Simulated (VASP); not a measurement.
# CuO (P4/mmm) in VASP: a series of runs

Aim: see how the results for CuO move with the level of theory and the settings. Levels: PBEsol, PBEsol+U. Tasks: single point.

Everything below comes from runs of VASP 6.6.1. Logs are shortened: lines on timing, memory, paths and dates and some standing lists are left out, and cuts for length are marked.

## (1) The cell of the first run

Symmetry: P4/mmm, No. 123, tetragonal system. Conventional cell: a = 4.108 Å, b = 4.108 Å, c = 3.840 Å, α = 90.00°, β = 90.00°, γ = 90.00°. Within 2.5 Å of Cu (site symmetry mmm) lie 4 O at 1.92 to 2.05 Å. Cu (site symmetry 4/mmm) has 6 O at 1.92 to 2.05 Å within 2.5 Å. Within 2.5 Å of O (site symmetry 4/mmm) lie 6 Cu at 1.92 to 2.05 Å. Within 2.5 Å of O (site symmetry mmm) lie 4 Cu at 1.92 to 2.05 Å.

## (2) Single point, PBEsol

File INCAR:

```
  PREC = Accurate
  ENCUT = 820
  EDIFF = 1E-6
  ISMEAR = -1
  SIGMA = 0.05
  LREAL = F
  LASPH = T
  NELM = 120
  ALGO = Normal
  ISIF = 2
  LWAVE = F
  LCHARG = F
  GGA = PS
  NBANDS = 46
  GGA_COMPAT = F
```

File KPOINTS:

```
Automatic mesh
0
Gamma
  7 7 7
```

File POSCAR:

```
CuO
1.0
    4.1077829155      0.0000000000      0.0000000000
    0.0000000000      4.1077829155      0.0000000000
    0.0000000000      0.0000000000      3.8400560846
Cu O
3 3
Direct
    0.5000000000      0.0000000000      0.5000000000
    0.0000000000      0.5000000000      0.5000000000
    0.0000000000      0.0000000000      0.0000000000
    0.0000000000      0.0000000000      0.5000000000
    0.5000000000      0.0000000000      0.0000000000
    0.0000000000      0.5000000000      0.0000000000
```

Potentials or basis: VASP PAW PBE potentials, release 64 (Cu_sv_GW, O).

The run is started by

```sh
cat potpaw_PBE.64/Cu_sv_GW/POTCAR potpaw_PBE.64/O/POTCAR > POTCAR
mpirun -np 1 vasp_std > vasp.out
```

OUTCAR:

```text
PREC = Accurate
   ENCUT = 820
   EDIFF = 1E-6
   ISMEAR = -1
   LREAL = F
   LASPH = T
   NELM = 120
   ISIF = 2
   GGA = PS

 ion  position               nearest neighbor table
   1  0.500  0.000  0.500-   5 1.92   5 1.92   4 2.05   4 2.05
   2  0.000  0.500  0.500-   6 1.92   6 1.92   4 2.05   4 2.05
   3  0.000  0.000  0.000-   4 1.92   4 1.92   6 2.05   5 2.05   6 2.05   5 2.05
   4  0.000  0.000  0.500-   3 1.92   3 1.92   1 2.05   2 2.05   2 2.05   1 2.05
   5  0.500  0.000  0.000-   1 1.92   1 1.92   3 2.05   3 2.05
   6  0.000  0.500  0.000-   2 1.92   2 1.92   3 2.05   3 2.05

  LATTYP: Found a simple tetragonal cell.
 ALAT       =     4.1077829155
 C/A-ratio  =     0.9348244938

  Lattice vectors:

 A1 = (   4.1077829155,   0.0000000000,   0.0000000000)
 A2 = (   0.0000000000,   4.1077829155,   0.0000000000)
 A3 = (   0.0000000000,   0.0000000000,   3.8400560846)

Analysis of symmetry for initial positions (statically):
=====================================================================
 Subroutine PRICEL returns:
 Original cell was already a primitive cell.

 Routine SETGRP: Setting up the symmetry group for a
 simple tetragonal supercell.

 Subroutine GETGRP returns: Found 16 space group operations
 (whereof 16 operations were pure point group operations)
 out of a pool of 16 trial point group operations.

The static configuration has the point symmetry D_4h.

Analysis of symmetry for dynamics (positions and initial velocities):
=====================================================================
 Subroutine PRICEL returns:
 Original cell was already a primitive cell.

 Routine SETGRP: Setting up the symmetry group for a
 simple tetragonal supercell.

 Subroutine GETGRP returns: Found 16 space group operations
 (whereof 16 operations were pure point group operations)
 out of a pool of 16 trial point group operations.

The dynamic configuration has the point symmetry D_4h.

 Subroutine INISYM returns: Found 16 space group operations
 (whereof 16 operations are pure point group operations),
 and found     1 'primitive' translations

----------------------------------------------------------------------------------------

                                     Primitive cell

  volume of cell :      64.7966

  direct lattice vectors                    reciprocal lattice vectors
     4.107782915  0.000000000  0.000000000     0.243440323  0.000000000  0.000000000
     0.000000000  4.107782915  0.000000000     0.000000000  0.243440323  0.000000000
     0.000000000  0.000000000  3.840056085     0.000000000  0.000000000  0.260412863

  length of vectors
     4.107782915  4.107782915  3.840056085     0.243440323  0.243440323  0.260412863

  position of ions in fractional coordinates (direct lattice)
     0.500000000  0.000000000  0.500000000
     0.000000000  0.500000000  0.500000000
     0.000000000  0.000000000  0.000000000
     0.000000000  0.000000000  0.500000000
     0.500000000  0.000000000  0.000000000
     0.000000000  0.500000000  0.000000000

  ion indices of the primitive-cell ions
   primitive index   ion index
                 1           1
                 2           2
                 3           3
                 4           4
                 5           5
                 6           6

----------------------------------------------------------------------------------------

 KPOINTS: Automatic mesh

Automatic generation of k-mesh.
 Grid dimensions read from file:
 generate k-points for:    7    7    7

 Generating k-lattice:

  Cartesian coordinates                     Fractional coordinates (reciprocal lattice)
     0.034777189  0.000000000  0.000000000     0.142857143  0.000000000  0.000000000
     0.000000000  0.034777189  0.000000000     0.000000000  0.142857143  0.000000000
     0.000000000  0.000000000  0.037201838     0.000000000  0.000000000  0.142857143

  Length of vectors
     0.034777189  0.034777189  0.037201838

  Shift w.r.t. Gamma in fractional coordinates (k-lattice)
     0.000000000  0.000000000  0.000000000

 Subroutine IBZKPT returns following result:
 ===========================================

 Found     40 irreducible k-points:

 Following reciprocal coordinates:
            Coordinates               Weight
  0.000000  0.000000  0.000000      1.000000
  0.142857  0.000000  0.000000      4.000000
  0.285714  0.000000  0.000000      4.000000
  0.428571  0.000000  0.000000      4.000000
  0.142857  0.142857  0.000000      4.000000
  0.285714  0.142857  0.000000      8.000000
[... 16 lines left out ...]
  0.285714  0.000000  0.285714      8.000000
  0.428571  0.000000  0.285714      8.000000
 [... further k-points ...]
   k-points           NKPTS =     40   k-points in BZ     NKDIM =     40   number of bands    NBANDS=     46
   number of dos      NEDOS =    301   number of ions     NIONS =      6
   total plane-waves  NPLWV =  57600
   dimension x,y,z NGX =    40 NGY =   40 NGZ =   36
   dimension x,y,z NGXF=    80 NGYF=   80 NGZF=   72
   ions per type =               3   3
   NGX,Y,Z   is equivalent  to a cutoff of  16.19, 16.19, 15.59 a.u.
   NGXF,Y,Z  is equivalent  to a cutoff of  32.38, 32.38, 31.17 a.u.
 SYSTEM =  unknown system
   PREC   = accura    normal or accurate (medium, high low for compatibility)
   ISTART =      0    job   : 0-new  1-cont  2-samecut
   ICHARG =      2    charge: 1-file 2-atom 10-const
   ISPIN  =      1    spin polarized calculation?
   LNONCOLLINEAR =      F non collinear calculations
   LSORBIT =      F    spin-orbit coupling
   LASPH  =      T    aspherical Exc in radial PAW
   ENCUT  =  820.0 eV  60.27 Ry    7.76 a.u.   9.59  9.59  8.97*2*pi/ulx,y,z
   NELM   =    120;   NELMIN=  2; NELMDL= -5     # of ELM steps
   EDIFF  = 0.1E-05   stopping-criterion for ELM
   LREAL  =      F    real-space projection
   EDIFFG = 0.1E-04   stopping-criterion for IOM
   NSW    =      0    number of steps for IOM
   IBRION =     -1    ionic relax: 0-MD 1-quasi-New 2-CG
   NFREE  =      0    steps in history (QN), initial steepest desc. (CG)
   ISIF   =      2    stress and relaxation
   ISYM   =      2    0-nonsym 1-usesym 2-fastsym
   POTIM  = 0.5000    time-step for ionic-motion
   TEBEG  =    0.0;   TEEND  =   0.0 temperature during run
   PSTRESS=    0.0 pullay stress
   NELECT =      75.0000    total number of electrons
   NUPDOWN=      -1.0000    fix difference up-down
   EMIN   =  10.00;   EMAX   =-10.00  energy-range for DOS
   EFERMI =   0.00;   METHOD = LEGACY
   ISMEAR =    -1;   SIGMA  =   0.05  broadening in eV -4-tet -1-fermi 0-gaus
   EFERMI_NEDOS =   21; number of points for ismear=-14 and -15
   IALGO  =     38    algorithm
   IMIX   =      4    mixing-type and parameters
     AMIX     =   0.40;   BMIX     =  1.00
     AMIX_MAG =   1.60;   BMIX_MAG =  1.00
  volume/ion in A,a.u.               =      10.80        72.88
  Fermi-wavevector in a.u.,A,eV,Ry     =   1.718875  3.248204 40.198859  2.954533
  Thomas-Fermi vector in A             =   2.795607
   LORBIT       =      0    0 simple, 1 ext, 2 COOP (PROOUT), +10 PAW based schemes
   GGA     = PS    functional components
   LHFCALC =     F    Hartree Fock is set to
   AEXX    =    0.0000 exact exchange contribution
   IVDW    =     0    specifies the selected vdW correction
   LEPSILON=     F    determine dielectric tensor
   LRPA    =     F    only Hartree local field effects (RPA)
 non-spin polarized calculation
  energy-cutoff  :      820.00
  volume of cell :       64.80
 maximum number of plane-waves:      3490
 NGX is ok and might be reduce to    40

 number of electron      75.0000022 magnetization

 Free energy of the ion-electron system (eV)
  ---------------------------------------------------
  ext. energy  EPLUGINS =         0.00000000
  ---------------------------------------------------
  free energy    TOTEN  =       -30.84825102 eV

  energy without entropy =      -30.81894572  energy(sigma->0) =      -30.83359837

 E-fermi :   4.4527     XC(G=0): -12.0004

 val. band max:        4.4460670229   @ k =   0.4286   0.2857   0.2857
 cond. band min:       4.4955173693   @ k =   0.2857   0.2857   0.0000
 fundamental gap:      0.0494503464
 Fermi energy:         4.4527484518

 k-point     1 :       0.0000    0.0000    0.0000
  band No.  band energies     occupation
      1    -107.9687      2.00000
      2    -107.4676      2.00000
      3    -107.4663      2.00000
      4     -65.5682      2.00000
      5     -65.4573      2.00000
      6     -65.4573      2.00000
[... 38 lines left out ...]
     45      15.4923      0.00000
     46      16.1627      0.00000

 k-point     2 :       0.1429    0.0000    0.0000
  band No.  band energies     occupation
      1    -107.9687      2.00000
      2    -107.4674      2.00000
      3    -107.4663      2.00000
      4     -65.5681      2.00000
      5     -65.4573      2.00000
      6     -65.4573      2.00000
[... 38 lines left out ...]
     45      16.0974      0.00000
     46      16.1650      0.00000

 k-point     3 :       0.2857    0.0000    0.0000
  band No.  band energies     occupation
      1    -107.9687      2.00000
      2    -107.4673      2.00000
      3    -107.4665      2.00000
      4     -65.5681      2.00000
      5     -65.4573      2.00000
      6     -65.4573      2.00000
[... 38 lines left out ...]
     45      16.1438      0.00000
     46      16.9825      0.00000

 k-point     4 :       0.4286    0.0000    0.0000
  band No.  band energies     occupation
      1    -107.9687      2.00000
      2    -107.4670      2.00000
      3    -107.4668      2.00000
      4     -65.5681      2.00000
      5     -65.4572      2.00000
      6     -65.4571      2.00000
[... 920 lines left out ...]
     45      14.3017      0.00000
     46      17.6074      0.00000

 k-point    23 :       0.2857    0.0000    0.2857
  band No.  band energies     occupation
      1    -107.9687      2.00000
      2    -107.4674      2.00000
      3    -107.4665      2.00000
      4     -65.5684      2.00000
      5     -65.4572      2.00000
      6     -65.4572      2.00000
[... 38 lines left out ...]
     45      14.9430      0.00000
     46      17.2210      0.00000

 k-point    24 :       0.4286    0.0000    0.2857
  band No.  band energies     occupation
      1    -107.9687      2.00000
      2    -107.4671      2.00000
      3    -107.4668      2.00000
      4     -65.5684      2.00000
      5     -65.4573      2.00000
      6     -65.4572      2.00000
[... 38 lines left out ...]
     45      15.6912      0.00000
     46      16.8749      0.00000

 [... further k-points ...]

------------------------ aborting loop because EDIFF is reached ----------------------------------------

  FORCE on cell =-STRESS in cart. coord.  units (eV):
  Direction    XX          YY          ZZ          XY          YZ          ZX
  --------------------------------------------------------------------------------------
  -------------------------------------------------------------------------------------
  Total       -0.2692863     -0.2692863     -0.2080126      0.0000000      0.0000000     -0.0000000
  in kB       -6.6584380     -6.6584380     -5.1433685      0.0000000      0.0000000     -0.0000000
  external PRESSURE =      -6.1534149 kB  Pullay stress =       0.0000000 kB

 VOLUME and BASIS-vectors are now :
 -----------------------------------------------------------------------------
  energy-cutoff  :      820.00
  volume of cell :       64.80
      direct lattice vectors                 reciprocal lattice vectors
     4.107782915  0.000000000  0.000000000     0.243440323  0.000000000  0.000000000
     0.000000000  4.107782915  0.000000000     0.000000000  0.243440323  0.000000000
     0.000000000  0.000000000  3.840056085     0.000000000  0.000000000  0.260412863

 POSITION                                       TOTAL-FORCE (eV/Angst)
 -----------------------------------------------------------------------------------
      2.05389      0.00000      1.92003         0.000000      0.000000      0.000000
      0.00000      2.05389      1.92003         0.000000      0.000000      0.000000
      0.00000      0.00000      0.00000         0.000000      0.000000      0.000000
      0.00000      0.00000      1.92003         0.000000      0.000000      0.000000
      2.05389      0.00000      0.00000         0.000000      0.000000      0.000000
      0.00000      2.05389      0.00000         0.000000      0.000000      0.000000
 -----------------------------------------------------------------------------------
    total drift:                               -0.000000     -0.000000     -0.000000

  FREE ENERGIE OF THE ION-ELECTRON SYSTEM (eV)
  ---------------------------------------------------
  free  energy   TOTEN  =       -30.8482510205 eV

  energy  without entropy=      -30.8189457250  energy(sigma->0) =      -30.83359837
```

Wall time 2.4 min (1 thread of Intel Xeon 6975P-C (Granite Rapids), shared host); peak memory 0.36 GiB.

What came out:

```yaml
Free_energy: -30.8483 eV
Pressure: -0.6 GPa
Band_gap_on_the_k_mesh: zero (an odd number of electrons rules out a gap without spin polarisation)
```

Caveat: the PAW data sets were made with another functional, which shifts forces and pressure a little; an odd number of electrons without spin polarisation forces a metal; a magnetic or distorted state may lie lower; semilocal functionals often make such compounds metallic where correlation or magnetic order opens a gap, which also shifts bond lengths. With open d or f shells a metallic result of PBEsol can be an artefact of self-interaction; +U or a hybrid may open a gap.

## (3) Single point, PBEsol

This run uses another cell than the first one, of 11.22 Å³/atom.

File INCAR:

```
ALGO = Normal ; EDIFF = 1E-6
ENCUT = 820 ; GGA = PS
GGA_COMPAT = F ; ISIF = 2
ISMEAR = -1 ; LASPH = T
LCHARG = F ; LREAL = F
LWAVE = F ; NBANDS = 46
NELM = 120 ; PREC = Accurate
SIGMA = 0.05
```

File KPOINTS:

```
k-points
0
Gamma
  6 6 6
```

Edit POSCAR of step 2 so:

```diff
@@ -2,5 +2,5 @@
 1.0
-    4.1077829155      0.0000000000      0.0000000000
-    0.0000000000      4.1077829155      0.0000000000
-    0.0000000000      0.0000000000      3.8400560846
+    4.1609370000      0.0000000000      0.0000000000
+    0.0000000000      4.1609370000      0.0000000000
+    0.0000000000      0.0000000000      3.8876430000
 Cu O
```

Potentials or basis: VASP PAW PBE potentials, release 64 (Cu_sv_GW, O).

The run is started by

```sh
cat potpaw_PBE.64/Cu_sv_GW/POTCAR potpaw_PBE.64/O/POTCAR > POTCAR
mpirun -np 1 vasp_std > vasp.out
```

Wall time 3.6 min (1 thread of AMD EPYC 9R45 (Zen 5), shared host); peak memory 0.34 GiB.

The run converged. Its results:

| Property | Result |
| --- | --- |
| Free energy | -30.7887 eV |
| Pressure | -6.0 GPa |
| Band gap on the k mesh | zero (an odd number of electrons rules out a gap without spin polarisation) |

Stress tensor (GPa, compression positive):
```
-4.42  0.00  0.00
 0.00 -4.42  0.00
 0.00  0.00 -9.20
```

Levels at points of the mesh, in eV from the Fermi level:
```
           k point  band 36  band 37  band 38  band 39  band 40  band 41
(0.00, 0.00, 0.00)    -1.45    -1.45    -1.44    -1.33     1.25     6.00
(0.50, 0.00, 0.00)    -1.45    -0.94    -0.70    -0.58     3.78     3.94
(0.50, 0.50, 0.00)    -0.75    -0.44    -0.44     1.02     3.55     6.23
(0.00, 0.00, 0.50)    -0.69    -0.16    -0.16     0.03     5.07     6.68
(0.50, 0.00, 0.50)    -0.43    -0.05     1.25     1.28     4.61     6.45
(0.50, 0.50, 0.50)     1.28     1.29     1.33     1.33     1.83     6.86
```

Caveat: the cell stands under tension; the PAW data sets were made with another functional, which shifts forces and pressure a little; an odd number of electrons without spin polarisation forces a metal; a magnetic or distorted state may lie lower; semilocal functionals often make such compounds metallic where correlation or magnetic order opens a gap, which also shifts bond lengths. With open d or f shells a metallic result of PBEsol can be an artefact of self-interaction; +U or a hybrid may open a gap.

## (4) Single point, PBEsol+U

This run uses another cell than the first one, of 11.22 Å³/atom.

File INCAR:

```
SYSTEM = CuO
  ALGO = Normal
  EDIFF = 1E-6
  ENCUT = 820
  GGA = PS
  GGA_COMPAT = .False.
  ISIF = 2
  ISMEAR = -1
  LASPH = .True.
  LCHARG = .False.
  LDAU = .True.
  LDAUJ = 0 0
  LDAUL = 2 -1
  LDAUPRINT = 1
  LDAUTYPE = 2
  LDAUU = 4.5 0
  LMAXMIX = 4
  LREAL = .False.
  LWAVE = .False.
  NBANDS = 46
  NELM = 200
  PREC = Accurate
  SIGMA = 0.05
```

File KPOINTS:

```
k-points
0
Gamma
  7 7 7
  0 0 0
```

POSCAR is that of step 3.

The run is started by

```sh
cat potpaw_PBE.64/Cu_sv_GW/POTCAR potpaw_PBE.64/O/POTCAR > POTCAR
mpirun -np 1 vasp_std > vasp.out
```

It took 4.6 min on 1 thread of AMD EPYC 7R13 (Zen 3), shared host; peak memory 0.35 GiB.

It converged, with:

```yaml
Free_energy: -24.7276 eV
Pressure: -6.9 GPa
Band_gap_on_the_k_mesh: zero (an odd number of electrons rules out a gap without spin polarisation)
```

Stress tensor (GPa, compression positive):
```
-5.39  0.00  0.00
 0.00 -5.39  0.00
 0.00  0.00 -9.86
```

Levels at points of the mesh, in eV from the Fermi level:
```csv
k point,band 36,band 37,band 38,band 39,band 40,band 41
"(0.00, 0.00, 0.00)",-1.64,-1.52,-1.23,-1.23,1.47,6.45
```

Eigenvalues of the final occupation matrices:
```
    site  spin  trace               eigenvalues
site 1 d     1   4.51  0.78 0.91 0.94 0.94 0.94
site 1 d     2   4.51  0.78 0.91 0.94 0.94 0.94
site 2 d     1   4.51  0.78 0.91 0.94 0.94 0.94
site 2 d     2   4.51  0.78 0.91 0.94 0.94 0.94
site 3 d     1   4.47  0.80 0.81 0.95 0.95 0.95
site 3 d     2   4.47  0.80 0.81 0.95 0.95 0.95
```

Caveat: the cell stands under tension; the PAW data sets were made with another functional, which shifts forces and pressure a little; an odd number of electrons without spin polarisation forces a metal; a magnetic or distorted state may lie lower; U without spin polarisation on a metal has little footing.

## (5) Summary

```tsv
level	U	cell	k mesh	gap on the mesh (eV)	pressure (GPa)
PBEsol	-	a = 4.108, b = 4.108, c = 3.840 Å, 6 atoms	7 × 7 × 7	none	-0.6
PBEsol	-	a = 4.161, b = 4.161, c = 3.888 Å, 6 atoms	6 × 6 × 6	none	-6.0
PBEsol+U	Cu d U = 4.5 eV	a = 4.161, b = 4.161, c = 3.888 Å, 6 atoms	7 × 7 × 7	none	-6.9
```

Alike in all rows: task single point; potentials or basis VASP PAW PBE potentials, release 64 (Cu_sv_GW, O); no spin polarisation; cutoff (eV) 820; smearing fermi-dirac 0.05 eV.

Caveats: the PAW data sets were made with another functional, which shifts forces and pressure a little; an odd number of electrons without spin polarisation forces a metal; a magnetic or distorted state may lie lower; semilocal functionals often make such compounds metallic where correlation or magnetic order opens a gap, which also shifts bond lengths (at least some runs); the cell stands under tension (at least some runs); U without spin polarisation on a metal has little footing (at least some runs).

Total energies depend on the potentials used, so only differences within one code and one set of settings carry meaning.

The gap in the log of VASP goes by the Fermi energy; the results here count the filled bands.